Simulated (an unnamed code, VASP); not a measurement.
Two plane-wave programs on VH

```xyz
2
Lattice="0.0000 1.9615 1.9615 1.9615 0.0000 1.9615 1.9615 1.9615 0.0000" Properties=species:S:1:pos:R:3 pbc="T T T"
V     0.0000    0.0000    0.0000
H     1.9615    1.9615    1.9615
```

Alike in both runs: functional r2SCAN; k mesh 16 × 16 × 16; occupations fermi-dirac, width 0.08 eV; no spin polarisation.

The unnamed code relaxed the structure, and its values are those at the end. VASP's run is a single point on that final structure, the one shown.

|  | VASP | unnamed code |
| --- | --- | --- |
| version | VASP 6.6.1 | unnamed code |
| potentials or method | VASP PAW PBE potentials, release 64 (V_sv, H) | PAW with the unnamed code's default frozen-core files, scalar-relativistic |
| plane-wave cutoff (eV) | 520 | 500 |
| valence electrons in the cell | 14 | 14 |

VASP gave:

```
pressure (GPa) : 0.7
```

Problem. Estimate the unnamed code's values.

Solution. Pressure (GPa): 0.0.

VASP's potentials were made for PBE, not for r2SCAN.

How long it took:

|  | unnamed code | VASP |
| --- | --- | --- |
| wall time | 3.9 s | not given |
| run on | 1 thread | 1 core |
| processor | AMD EPYC 9R45 (Zen 5) | Intel Xeon 8259CL |
| launch command | `dft run input.yaml --threads 1 --pin off --max-ram 3072MiB --backend cpu --events-out ev --progress --plain --runs-dir out` | `mpirun -np 1 vasp_std > vasp.out` |

Each time is that of a single run on a host shared with other jobs, which can slow it. The unnamed code's time covers its whole relaxation, of 4 steps. The unnamed code was a development build. These times show the scale of the cost.
